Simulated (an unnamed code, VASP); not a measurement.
# ScAl3 in VASP and in the unnamed code

```
Al Sc
1.0
     4.10000    0.00000    0.00000
     0.00000    4.10000    0.00000
     0.00000    0.00000    4.10000
Al Sc
3 1
Direct
  0.00000 0.50000 0.50000
  0.50000 0.00000 0.50000
  0.50000 0.50000 0.00000
  0.00000 0.00000 0.00000
```

Alike in both runs: task relaxation of cell and atoms; functional PBE; k mesh 16 × 16 × 16; occupations gaussian, width 0.1 eV; no spin polarisation.

```csv
,VASP,unnamed code
version,VASP 6.6.1,unnamed code
potentials or method,"VASP PAW PBE potentials, release 64 (Al, Sc_sv)","scalar-relativistic, plane waves, PAW"
plane-wave cutoff (eV),600,420
valence electrons in the cell,20,20
```

|  | VASP | unnamed code | unnamed code less VASP |
| --- | --- | --- | --- |
| gap on the k mesh at the Fermi level, each at its own relaxed structure (eV) | none | none | - |
| relaxed volume (Å³/atom) | 17.31 | 17.30 | -0.011 |
| relaxed length of the cell vector where the two differ most in proportion (Å) | 4.106 | 4.105 | -0.0009 |

A gap of «none» marks a metal or a gap that the smearing closes.

Time and hardware:

|  | VASP | unnamed code |
| --- | --- | --- |
| wall time | not given | 21 s |
| run on | 1 core | 4 threads |
| processor | AMD EPYC 9R45 (Zen 5) | Arm Neoverse N1 |
| launch command | `mpirun -np 1 vasp_std > vasp.out` | `dft run input.yaml --threads 4 --pin off --max-ram 8192MiB --backend cpu --events-out ev --progress --plain --runs-dir out` |

Each run was timed once on a host shared with other jobs, which can slow it. The unnamed code's time covers its whole relaxation, of 4 steps. The unnamed code was a development build.
